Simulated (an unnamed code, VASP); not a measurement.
**Ba: VASP beside the unnamed code**

```xyz
4
Lattice="6.6248 0.0000 0.0000 -3.3124 5.7373 0.0000 0.0000 0.0000 6.7466" Properties=species:S:1:pos:R:3 pbc="T T T"
Ba    0.0000    0.0000    1.6867
Ba    0.0000    0.0000    5.0600
Ba    0.0000    3.8249    5.0600
Ba    3.3124    1.9124    1.6867
```

Alike in both runs: functional PBE; k mesh 6 × 6 × 2; occupations gaussian, width 0.1 eV; no spin polarisation.

The unnamed code relaxed the structure, and its values are those at the end. VASP's run is a single point on that final structure, the one shown.

```csv
,VASP,unnamed code
version,VASP 6.6.1,unnamed code
potentials or method,"VASP PAW PBE potentials, release 64 (Ba_sv)","scalar-relativistic, plane waves, PAW"
plane-wave cutoff (eV),520,420
valence electrons in the cell,40,40
```

VASP gave:

| Item | Value |
| --- | --- |
| gap on the k mesh at the Fermi level (eV) | none |
| pressure (GPa) | 0.2 |

Problem. Which values does the unnamed code return?

Solution. gap on the k mesh at the Fermi level (eV): none; pressure (GPa): 0.1.

A gap of «none» marks a metal or a gap that the smearing closes.

The k mesh is coarse, so the values compare programs but aren't converged. Neither program's run includes spin-orbit coupling.
